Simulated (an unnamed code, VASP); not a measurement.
## Two plane-wave programs on BAs

INCAR

```
SYSTEM = BAs
ALGO     = Normal         ! electronic algorithm
DIPOL    = 0.5 0.5 0.687
EDIFF    = 1E-6           ! SCF threshold, eV
ENCUT    = 420            ! plane-wave cutoff, eV
GGA      = PE             ! functional
GGA_COMPAT= .FALSE.      
IDIPOL   = 3            
ISIF     = 2              ! what is computed and relaxed
ISMEAR   = 0              ! smearing method
IVDW     = 12             ! dispersion correction
LASPH    = .TRUE.         ! aspherical terms in the spheres
LCHARG   = .FALSE.        ! write CHGCAR
LDIPOL   = .TRUE.       
LREAL    = .FALSE.        ! projectors in reciprocal space
LWAVE    = .FALSE.        ! write WAVECAR
NBANDS   = 26             ! bands
NELM     = 120            ! most SCF steps
NELMDL   = -8           
PREC     = Accurate       ! precision mode
SIGMA    = 0.04           ! smearing width, eV
```

KPOINTS

```
k-points
0
G
  6 6 1
  0 0 0
```

File POSCAR:

```
BAs
1.0
   -0.0000000287      6.7093969672      0.0000000000
   -5.8105082033     -3.3546985084      0.0000000000
    0.0000000000      0.0000000000     23.4000000000
B As
4 4
Direct
    0.1666666667      0.3333333333      0.6872459002
    0.1667106281      0.8333238935      0.6872454819
    0.6666776452      0.3333131037      0.6871624296
    0.6666540362      0.8332788230      0.6872459827
    0.3333719163      0.1663193022      0.6868801221
    0.3333422780      0.6666444038      0.6850118090
    0.8336701819      0.1669993330      0.6868742664
    0.8329907369      0.6666200527      0.6868775061
```

Input for the unnamed code:

```yaml
crystal:
  lattice:
    - [-2.87e-08, 6.7093969672, 0.0]
    - [-5.8105082033, -3.3546985084, 0.0]
    - [0.0, 0.0, 23.4]
  atoms:
    - { symbol: B, position: [0.1666666667, 0.3333333333, 0.6872459002] }
    - { symbol: B, position: [0.1667106281, 0.8333238935, 0.6872454819] }
    - { symbol: B, position: [0.6666776452, 0.3333131037, 0.6871624296] }
    - { symbol: B, position: [0.6666540362, 0.833278823, 0.6872459827] }
    - { symbol: As, position: [0.3333719163, 0.1663193022, 0.6868801221] }
    - { symbol: As, position: [0.333342278, 0.6666444038, 0.685011809] }
    - { symbol: As, position: [0.8336701819, 0.166999333, 0.6868742664] }
    - { symbol: As, position: [0.8329907369, 0.6666200527, 0.6868775061] }
basis:
  ecutwfc: 420
kpoints:
  mp_grid: { grid: [6, 6, 1] }
hamiltonian:
  xc: pbe
  dispersion: d3bj
  pseudopotentials: { kind: paw, paw: { folder: soft_1 } }
scf:
  occupations: { method: gaussian, width: 0.04 }
  n_extra_bands: 8
  max_iter: 160
output:
  forces: true
  eigenvalues: true
efield:
  axis: 3
  dipole_correction: true
```

Alike in both runs: task single point; functional PBE; dispersion D3(BJ); k mesh 6 × 6 × 1; occupations gaussian, width 0.04 eV; no spin polarisation.

```csv
,VASP,unnamed code
version,VASP 6.6.1,unnamed code
potentials or method,"VASP PAW PBE potentials, release 64 (B, As)","scalar-relativistic, plane waves, PAW"
plane-wave cutoff (eV),420,420
valence electrons in the cell,32,72
```

The unnamed code gave:

| Quantity | Value |
| --- | --- |
| gap on the k mesh at the Fermi level (eV) | 0.74 |
| least direct gap on the mesh (eV) | 0.74 |
| rms of the force components (eV/Å) | 0.031 |

Task: What did VASP give for the same quantities?

Result: gap on the k mesh at the Fermi level (eV): 0.73; least direct gap on the mesh (eV): 0.73; rms of the force components (eV/Å): 0.031.

Atom by atom the forces differ by 0.001 eV/Å (rms over components). VASP's potentials hold 32 valence electrons a cell and the unnamed code's 72, so a difference there can come from the potentials and not from the codes. The unnamed code's warnings: structure snapped to symmetry.

How long it took:

|  | unnamed code | VASP |
| --- | --- | --- |
| wall time | 11 s | not given |
| run on | 2 threads | 1 core |
| processor | AMD EPYC 7R13 (Zen 3) | virtual AMD Turin |
| launch command | `dft run input.yaml --threads 2 --pin off --max-ram 22528MiB --backend cpu --events-out ev --progress --plain --runs-dir out` | `mpirun -np 1 vasp_std > vasp.out` |

Each time is that of a single run on a host shared with other jobs, which can slow it. A time includes anything else that the run computed. The unnamed code was a development build. These times show the scale of the cost.
